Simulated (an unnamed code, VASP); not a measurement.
GaIr: VASP beside the unnamed code

INCAR

```
ALGO = Normal ; EDIFF = 1E-6
ENCUT = 520 ; GGA = CA
ISIF = 2 ; ISMEAR = 0
LASPH = True ; LCHARG = False
LREAL = False ; LWAVE = False
NBANDS = 18 ; NELM = 100
PREC = Accurate ; SIGMA = 0.15
```

KPOINTS

```
k-points
0
Gamma
  16 16 16
```

File POSCAR:

```
GaIr
1.0
    3.0040000000      0.0000000000      0.0000000000
    0.0000000000      3.0040000000      0.0000000000
    0.0000000000      0.0000000000      3.0040000000
Ga Ir
1 1
Direct
    0.0000000000      0.0000000000      0.0000000000
    0.5000000000      0.4001331558      0.4001331558
```

Input for the unnamed code:

```yaml
crystal:
  lattice:
    - [3.004, 0.0, 0.0]
    - [0.0, 3.004, 0.0]
    - [0.0, 0.0, 3.004]
  atoms:
    - { symbol: Ga, position: [0.0, 0.0, 0.0] }
    - { symbol: Ir, position: [0.5, 0.4001331558, 0.4001331558] }
basis:
  ecutwfc: 420
kpoints:
  mp_grid: { grid: [16, 16, 16] }
hamiltonian:
  xc: lda
scf:
  occupations: { method: gaussian, width: 0.15 }
output:
  forces: true
  stress: true
  eigenvalues: true
```

Alike in both runs: task single point; functional LDA; k mesh 16 × 16 × 16; occupations gaussian, width 0.15 eV; no spin polarisation.

|  | VASP | unnamed code |
| --- | --- | --- |
| version | VASP 6.6.1 | unnamed code |
| potentials or method | VASP PAW LDA potentials, release 64 (Ga_d, Ir), cutoff 520 eV | scalar-relativistic, plane waves, PAW |
| valence electrons in the cell | 22 | 30 |

```tsv
	VASP	unnamed code	unnamed code less VASP
gap on the k mesh at the Fermi level (eV)	none	none	-
pressure (GPa)	18.9	17.1	-1.79
traceless stress, the component that is largest in VASP (GPa)	20.17	19.83	-0.344
rms of the force components (eV/Å)	2.411	2.345	-0.0659
```

LDA's correlation is that of Perdew and Zunger in VASP and of Perdew and Wang (1992) in the unnamed code. Atom by atom the forces differ by 0.066 eV/Å (rms over components). A gap of «none» marks a metal or a gap that the smearing closes. VASP's potentials hold 22 valence electrons a cell and the unnamed code's 30, so a difference there can come from the potentials and not from the codes.

Spin-orbit coupling is off throughout.

Run times:

- unnamed code: 35 s of wall time on 1 thread (processor not recorded), started by `dft run input.yaml --threads 1 --pin off --max-ram 1228MiB --backend cpu --events-out ev --progress --plain --runs-dir out`.

Each time is that of a single run on a host shared with other jobs, which can slow it. A run may also have computed things that aren't shown. The unnamed code was a development build. These times show the scale of the cost.
